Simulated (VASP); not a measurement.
# LiPr3N2 in VASP: further runs

LiPr3N2 is run at these levels: PBE; tasks: single point.

All numbers are computed with VASP 6.6.1; they aren't measurements. Logs are shortened: lines on timing, memory, paths and dates and some standing lists are left out, and cuts for length are marked.

## Step 1: The cell of the first run

The structure is hexagonal, space group P6/mmm (No. 191). The conventional cell has a = 6.826 Å, b = 6.826 Å, c = 3.357 Å, α = 90.00°, β = 90.00°, γ = 120.00°. Within 4.4 Å of Li (site symmetry 6/mmm) lie 2 Li at 3.36 Å and 12 Pr at 3.80 Å and 6 N at 3.94 Å. Within 3.5 Å of Pr (site symmetry mmm) lie 4 N at 2.59 Å and 6 Pr at 3.36 to 3.41 Å. N (site symmetry -6m2) has 6 Pr at 2.59 Å and 2 N at 3.36 Å within 3.4 Å.

The cell was generated, and may not be a known phase.

## Step 2: Single point, PBE

The input, INCAR:

```
PREC = Accurate
ENCUT = 750
EDIFF = 1E-6
ISMEAR = 0
SIGMA = 0.2
LREAL = False
LASPH = True
NELM = 200
ALGO = Normal
ISIF = 2
LWAVE = False
LCHARG = False
GGA = PE
NBANDS = 32
GGA_COMPAT = False
LMAXMIX = 6
```

The input, KPOINTS:

```
regular mesh
0
Gamma
  3 3 4
```

The input, POSCAR:

```
LiPr3N2
1.0
    6.8263743795      0.0000000033      0.0000000000
   -3.4131871926      5.9118136267      0.0000000000
    0.0000000000      0.0000000000      3.3569275518
Li Pr N
1 3 2
Direct
    0.0000000000      0.0000000000      0.0000000000
    0.5000000000      0.0000000000      0.5000000000
    0.5000000000      0.5000000000      0.5000000000
    0.0000000000      0.5000000000      0.5000000000
    0.3333333333      0.6666666667      0.0000000000
    0.6666666667      0.3333333333      0.0000000000
```

Potentials or basis: VASP PAW PBE potentials, release 64 (Li_sv, Pr_3, N), 4f in core.

On the command line:

```sh
cat potpaw_PBE.64/Li_sv/POTCAR potpaw_PBE.64/Pr_3/POTCAR potpaw_PBE.64/N/POTCAR > POTCAR
mpirun -np 1 vasp_std > vasp.out
```

OUTCAR:

```text
PREC = Accurate
   ENCUT = 750
   EDIFF = 1E-6
   ISMEAR = 0
   LREAL = False
   LASPH = True
   NELM = 200
   ISIF = 2
   GGA = PE

 ion  position               nearest neighbor table
   1  0.000  0.000  0.000-
   2  0.500  0.000  0.500-   5 2.59   6 2.59   5 2.59   6 2.59   3 3.41   3 3.41   4 3.41   4 3.41

   3  0.500  0.500  0.500-   5 2.59   6 2.59   5 2.59   6 2.59   2 3.41   2 3.41   4 3.41   4 3.41

   4  0.000  0.500  0.500-   5 2.59   6 2.59   5 2.59   6 2.59   2 3.41   2 3.41   3 3.41   3 3.41

   5  0.333  0.667  0.000-   2 2.59   2 2.59   4 2.59   4 2.59   3 2.59   3 2.59
   6  0.667  0.333  0.000-   2 2.59   2 2.59   4 2.59   4 2.59   3 2.59   3 2.59

  LATTYP: Found a hexagonal cell.
 ALAT       =     6.8263743795
 C/A-ratio  =     0.4917584892

  Lattice vectors:

 A1 = (   6.8263743795,   0.0000000033,   0.0000000000)
 A2 = (  -3.4131871926,   5.9118136267,   0.0000000000)
 A3 = (   0.0000000000,   0.0000000000,   3.3569275518)

Analysis of symmetry for initial positions (statically):
=====================================================================
 Subroutine PRICEL returns:
 Original cell was already a primitive cell.

 Routine SETGRP: Setting up the symmetry group for a
 hexagonal supercell.

 Subroutine GETGRP returns: Found 24 space group operations
 (whereof 24 operations were pure point group operations)
 out of a pool of 24 trial point group operations.

The static configuration has the point symmetry D_6h.

Analysis of symmetry for dynamics (positions and initial velocities):
=====================================================================
 Subroutine PRICEL returns:
 Original cell was already a primitive cell.

 Routine SETGRP: Setting up the symmetry group for a
 hexagonal supercell.

 Subroutine GETGRP returns: Found 24 space group operations
 (whereof 24 operations were pure point group operations)
 out of a pool of 24 trial point group operations.

The dynamic configuration has the point symmetry D_6h.

 Subroutine INISYM returns: Found 24 space group operations
 (whereof 24 operations are pure point group operations),
 and found     1 'primitive' translations

----------------------------------------------------------------------------------------

                                     Primitive cell

  volume of cell :     135.4730

  direct lattice vectors                    reciprocal lattice vectors
     6.826374379  0.000000003  0.000000000     0.146490647  0.084576415  0.000000000
    -3.413187193  5.911813627  0.000000000    -0.000000000  0.169152829  0.000000000
     0.000000000  0.000000000  3.356927552     0.000000000  0.000000000  0.297891445

  length of vectors
     6.826374379  6.826374379  3.356927552     0.169152829  0.169152829  0.297891445

  position of ions in fractional coordinates (direct lattice)
     0.000000000  0.000000000  0.000000000
     0.500000000  1.000000000  0.500000000
     0.500000000  0.500000000  0.500000000
     0.000000000  0.500000000  0.500000000
     0.333333333  0.666666667  0.000000000
     0.666666667  0.333333333  0.000000000

  ion indices of the primitive-cell ions
   primitive index   ion index
                 1           1
                 2           2
                 3           3
                 4           4
                 5           5
                 6           6

----------------------------------------------------------------------------------------

 KPOINTS: regular mesh

Automatic generation of k-mesh.
 Grid dimensions read from file:
 generate k-points for:    3    3    4

 Generating k-lattice:

  Cartesian coordinates                     Fractional coordinates (reciprocal lattice)
     0.048830216  0.028192138  0.000000000     0.333333333  0.000000000  0.000000000
    -0.000000000  0.056384276  0.000000000     0.000000000  0.333333333  0.000000000
     0.000000000  0.000000000  0.074472861     0.000000000  0.000000000  0.250000000

  Length of vectors
     0.056384276  0.056384276  0.074472861

  Shift w.r.t. Gamma in fractional coordinates (k-lattice)
     0.000000000  0.000000000  0.000000000

 Subroutine IBZKPT returns following result:
 ===========================================

 Found      9 irreducible k-points:

 Following reciprocal coordinates:
            Coordinates               Weight
  0.000000  0.000000  0.000000      1.000000
  0.333333  0.000000  0.000000      6.000000
  0.333333  0.333333  0.000000      2.000000
  0.000000  0.000000  0.250000      2.000000
  0.333333  0.000000  0.250000     12.000000
  0.333333  0.333333  0.250000      4.000000
  0.000000  0.000000  0.500000      1.000000
  0.333333  0.000000  0.500000      6.000000
  0.333333  0.333333  0.500000      2.000000
   k-points           NKPTS =      9   k-points in BZ     NKDIM =      9   number of bands    NBANDS=     32
   number of dos      NEDOS =    301   number of ions     NIONS =      6
   total plane-waves  NPLWV = 122880
[... 65 lines left out ...]

 val. band max:        3.6183318600   @ k =   0.3333   0.0000   0.2500
 cond. band min:       3.7600196532   @ k =   0.0000   0.0000   0.5000
 fundamental gap:      0.1416877932
 Fermi energy:         3.6239212947

 k-point     1 :       0.0000    0.0000    0.0000
  band No.  band energies     occupation
      1     -42.9310      2.00000
      2     -32.8848      2.00000
      3     -32.6968      2.00000
      4     -32.6968      2.00000
      5     -16.2424      2.00000
      6     -15.2697      2.00000
[... 24 lines left out ...]
     31       6.9572      0.00000
     32       7.3660      0.00000

 k-point     2 :       0.3333    0.0000    0.0000
  band No.  band energies     occupation
      1     -42.9310      2.00000
      2     -32.8460      2.00000
      3     -32.7375      2.00000
      4     -32.6969      2.00000
      5     -15.9351      2.00000
      6     -15.2362      2.00000
[... 24 lines left out ...]
     31       7.3892      0.00000
     32       7.4856      0.00000

 k-point     3 :       0.3333    0.3333    0.0000
  band No.  band energies     occupation
      1     -42.9310      2.00000
      2     -32.7922      2.00000
      3     -32.7922      2.00000
      4     -32.6970      2.00000
      5     -15.4817      2.00000
      6     -15.4817      2.00000
[... 24 lines left out ...]
     31       7.1858      0.00000
     32       8.0220      0.00000

 k-point     4 :       0.0000    0.0000    0.2500
  band No.  band energies     occupation
      1     -42.9300      2.00000
      2     -32.8095      2.00000
      3     -32.6278      2.00000
      4     -32.6278      2.00000
      5     -15.9370      2.00000
      6     -15.2168      2.00000
[... 24 lines left out ...]
     31       7.5752      0.00000
     32       7.5752      0.00000

 k-point     5 :       0.3333    0.0000    0.2500
  band No.  band energies     occupation
      1     -42.9300      2.00000
      2     -32.7719      2.00000
      3     -32.6671      2.00000
      4     -32.6279      2.00000
      5     -15.6691      2.00000
      6     -15.1841      2.00000
[... 24 lines left out ...]
     31       7.0327      0.00000
     32       7.2073      0.00000

 k-point     6 :       0.3333    0.3333    0.2500
  band No.  band energies     occupation
      1     -42.9300      2.00000
      2     -32.7199      2.00000
      3     -32.7199      2.00000
      4     -32.6280      2.00000
      5     -15.3098      2.00000
      6     -15.3098      2.00000
[... 24 lines left out ...]
     31       7.1838      0.00000
     32       7.2837      0.00000

 k-point     7 :       0.0000    0.0000    0.5000
  band No.  band energies     occupation
      1     -42.9291      2.00000
      2     -32.7322      2.00000
      3     -32.5573      2.00000
      4     -32.5573      2.00000
      5     -15.9888      2.00000
      6     -15.5680      2.00000
[... 24 lines left out ...]
     31       8.0962      0.00000
     32       8.6419      0.00000

 k-point     8 :       0.3333    0.0000    0.5000
  band No.  band energies     occupation
      1     -42.9291      2.00000
      2     -32.6960      2.00000
      3     -32.5951      2.00000
      4     -32.5574      2.00000
      5     -15.8688      2.00000
      6     -15.4964      2.00000
[... 24 lines left out ...]
     31       8.0756      0.00000
     32       8.1103      0.00000

 k-point     9 :       0.3333    0.3333    0.5000
  band No.  band energies     occupation
      1     -42.9291      2.00000
      2     -32.6459      2.00000
      3     -32.6459      2.00000
      4     -32.5575      2.00000
      5     -15.6920      2.00000
      6     -15.6920      2.00000
[... 24 lines left out ...]
     31       7.4310      0.00000
     32       7.4310      0.00000

------------------------ aborting loop because EDIFF is reached ----------------------------------------

  FORCE on cell =-STRESS in cart. coord.  units (eV):
  Direction    XX          YY          ZZ          XY          YZ          ZX
  --------------------------------------------------------------------------------------
  -------------------------------------------------------------------------------------
  Total        0.2134942      0.2134942     -0.0039276      0.0000000      0.0000000      0.0000000
  in kB        2.5248980      2.5248980     -0.0464501      0.0000000      0.0000000      0.0000000
  external PRESSURE =       1.6677820 kB  Pullay stress =       0.0000000 kB

 VOLUME and BASIS-vectors are now :
 -----------------------------------------------------------------------------
  energy-cutoff  :      750.00
  volume of cell :      135.47
      direct lattice vectors                 reciprocal lattice vectors
     6.826374379  0.000000003  0.000000000     0.146490647  0.084576415  0.000000000
    -3.413187193  5.911813627  0.000000000    -0.000000000  0.169152829  0.000000000
     0.000000000  0.000000000  3.356927552     0.000000000  0.000000000  0.297891445

 POSITION                                       TOTAL-FORCE (eV/Angst)
 -----------------------------------------------------------------------------------
      0.00000      0.00000      0.00000        -0.000000     -0.000000     -0.000000
      3.41319      0.00000      1.67846        -0.000000     -0.000000     -0.000000
      1.70659      2.95591      1.67846         0.000000     -0.000000     -0.000000
     -1.70659      2.95591      1.67846        -0.000000     -0.000000     -0.000000
     -0.00000      3.94121      0.00000         0.000000     -0.000000      0.000000
      3.41319      1.97060      0.00000        -0.000000      0.000000     -0.000000
 -----------------------------------------------------------------------------------
    total drift:                               -0.000000      0.000000     -0.000000

  FREE ENERGIE OF THE ION-ELECTRON SYSTEM (eV)
  ---------------------------------------------------
  free  energy   TOTEN  =       -36.3610921955 eV

  energy  without entropy=      -36.2622281215  energy(sigma->0) =      -36.31166016
```

Wall time 48 s (1 thread of Intel Xeon 6975P-C (Granite Rapids), shared host); peak memory 0.38 GiB.

Results:

```
Free energy            : -36.3611 eV
Pressure               : 0.2 GPa
Band gap on the k mesh : zero (bands 23 and 24 overlap by 1.41 eV)
```

Caveat: the k points lie up to 0.47 Å⁻¹ apart, too coarse for converged energies and pressures of a metal; spin-orbit coupling is left out, which moves the levels of the heavy elements; the 4f electrons are frozen in the core, so they carry no moment and show no levels; the run has no spin polarisation. Spin polarisation is off, so any magnetic state and its effect on volume and gap are missing.

## Step 3: Single point, PBE

This run uses another cell than the first one, of 22.84 Å³/atom.

The input, INCAR:

```
SYSTEM = LiPr3N2
ALGO = Normal
EDIFF = 1E-6
ENCUT = 750
GGA = PE
GGA_COMPAT = .FALSE.
ISIF = 2
ISMEAR = 0
LASPH = .TRUE.
LCHARG = .FALSE.
LMAXMIX = 6
LREAL = .FALSE.
LWAVE = .FALSE.
NBANDS = 32
NELM = 200
PREC = Accurate
SIGMA = 0.2
```

The input, KPOINTS:

```
k-points
0
G
  3 3 4
  0 0 0
```

The input, POSCAR:

```
LiPr3N2
1.0
    6.8638142132     -0.0000000034      0.0000000000
   -3.4319071036      5.9442374772      0.0000000000
    0.0000000000      0.0000000000      3.3583721933
Li Pr N
1 3 2
Direct
    0.0000000000      0.0000000000      0.5000000000
    0.5000000000      0.0000000000      0.5000000000
    0.0000000000      0.5000000000      0.5000000000
    0.5000000000      0.5000000000      0.5000000000
    0.3333333333      0.6666666667      0.9992101003
    0.6666666667      0.3333333333      0.0007898997
```

Potentials or basis: VASP PAW PBE potentials, release 64 (Li_sv, Pr_3, N), 4f in core.

On the command line:

```sh
cat potpaw_PBE.64/Li_sv/POTCAR potpaw_PBE.64/Pr_3/POTCAR potpaw_PBE.64/N/POTCAR > POTCAR
mpirun -np 1 vasp_std > vasp.out
```

It took 52 s on 1 thread of Intel Xeon 6975P-C (Granite Rapids), shared host; peak memory 0.38 GiB.

Results (log left out):

```
Free energy            : -36.0674 eV
Pressure               : 0.2 GPa
Largest force          : 0.018 eV/Å
Band gap on the k mesh : zero (bands 23 and 24 overlap by 1.30 eV)
```

Forces in eV/Å, atoms in the order of the input:
```
Li   0.000  0.000  0.000
Pr   0.000  0.000  0.000
Pr   0.000  0.000  0.000
Pr   0.000  0.000  0.000
N    0.000  0.000  0.018
N    0.000  0.000 -0.018
```

Stress tensor (GPa, compression positive):
```
 0.36  0.00  0.00
 0.00  0.36  0.00
 0.00  0.00 -0.20
```

Levels at points of the mesh, in eV from the Fermi level:
```tsv
k point	band 21	band 22	band 23	band 24	band 25	band 26
(0.00, 0.00, 0.00)	-1.46	-0.96	-0.88	-0.29	-0.29	1.63
(0.00, 0.00, 0.50)	-1.19	-0.67	0.24	0.24	0.51	0.51
```

Caveat: the k points lie up to 0.47 Å⁻¹ apart, too coarse for converged energies and pressures of a metal; spin-orbit coupling is left out, which moves the levels of the heavy elements; the 4f electrons are frozen in the core, so they carry no moment and show no levels; the run has no spin polarisation. With open d or f shells a metallic result of PBE can be an artefact of self-interaction; +U or a hybrid may open a gap.

## Step 4: Single point, PBE

This run uses another cell than the first one, of 22.86 Å³/atom.

The input, INCAR:

```
PREC     = Accurate       # precision mode
ENCUT    = 750            # plane-wave cutoff, eV
EDIFF    = 1E-6           # SCF threshold, eV
ISMEAR   = 0              # smearing method
SIGMA    = 0.2            # smearing width, eV
LREAL    = F              # projectors in reciprocal space
LASPH    = T              # aspherical terms in the spheres
NELM     = 200            # most SCF steps
ALGO     = Normal         # electronic algorithm
ISIF     = 2              # what is computed and relaxed
LWAVE    = F              # write WAVECAR
LCHARG   = F              # write CHGCAR
GGA      = PE             # functional
NBANDS   = 32             # bands
GGA_COMPAT= F            
LMAXMIX  = 6              # l up to which the mixer works
```

The input, KPOINTS:

```
Automatic mesh
0
Gamma
  4 4 4
```

The input, POSCAR:

```
LiPr3N2
1.0
    6.8833957620     -0.0000000037      0.0000000000
   -3.4416978778      5.9611955961      0.0000000000
    0.0000000000      0.0000000000      3.3428205832
Li Pr N
1 3 2
Direct
    0.0000000000      0.0000000000      0.0000000000
    0.5000000000      0.0000000000      0.0000000000
    0.0000000000      0.5000000000      0.0000000000
    0.5000000000      0.5000000000      0.0000000000
    0.3333333333      0.6666666667      0.5000554266
    0.6666666667      0.3333333333      0.4999445734
```

On the command line:

```sh
cat potpaw_PBE.64/Li_sv/POTCAR potpaw_PBE.64/Pr_3/POTCAR potpaw_PBE.64/N/POTCAR > POTCAR
mpirun -np 1 vasp_std > vasp.out
```

Run time: 86 s. Hardware: 1 thread of Intel Xeon 6975P-C (Granite Rapids), shared host; peak memory 0.4 GiB.

Results (log left out):

- Free energy: -36.0829 eV
- Pressure: 0.0 GPa
- Band gap on the k mesh: zero (bands 23 and 24 overlap by 0.97 eV)

Stress tensor (GPa, compression positive):
```
 0.14  0.00  0.00
 0.00  0.14  0.00
 0.00  0.00 -0.33
```

Levels at points of the mesh, in eV from the Fermi level:
```csv
k point,band 19,band 20,band 21,band 22,band 23,band 24,band 25,band 26
"(0.00, 0.00, 0.00)",-2.88,-1.50,-1.50,-0.98,-0.89,-0.33,-0.33,1.53
"(0.50, 0.00, 0.00)",-2.34,-1.85,-1.69,-1.44,-1.17,-0.57,-0.08,0.77
"(0.00, 0.00, 0.50)",-1.32,-1.32,-1.24,-0.70,0.22,0.22,0.43,0.43
"(0.50, 0.00, 0.50)",-2.69,-2.48,-2.12,-0.04,0.12,0.80,1.39,1.47
```

Caveat: the k points lie up to 0.47 Å⁻¹ apart, too coarse for converged energies and pressures of a metal; spin-orbit coupling is left out, which moves the levels of the heavy elements; the 4f electrons are frozen in the core, so they carry no moment and show no levels; the run has no spin polarisation. With open d or f shells a metallic result of PBE can be an artefact of self-interaction; +U or a hybrid may open a gap.

## Step 5: Summary

```csv
cell,k mesh,gap on the mesh (eV),pressure (GPa)
"a = 6.826, b = 6.826, c = 3.357 Å, angles 90.0, 90.0, 120.0°, 6 atoms, atomic positions A",3 × 3 × 4,none,0.2
"a = 6.864, b = 6.864, c = 3.358 Å, angles 90.0, 90.0, 120.0°, 6 atoms, atomic positions B",3 × 3 × 4,none,0.2
"a = 6.883, b = 6.883, c = 3.343 Å, angles 90.0, 90.0, 120.0°, 6 atoms, atomic positions C",4 × 4 × 4,none,0.0
```

Alike in all rows: task single point; level PBE; potentials or basis VASP PAW PBE potentials, release 64 (Li_sv, Pr_3, N), 4f in core; no spin polarisation; cutoff (eV) 750; smearing gaussian 0.2 eV.

Caveats: all runs use coarse meshes; spin-orbit coupling is left out, which moves the levels of the heavy elements; the 4f electrons are frozen in the core, so they carry no moment and show no levels; the run has no spin polarisation.

Total energies depend on the potentials used, so only differences within one code and one set of settings carry meaning.

The gap in the log of VASP goes by the Fermi energy; the results here count the filled bands.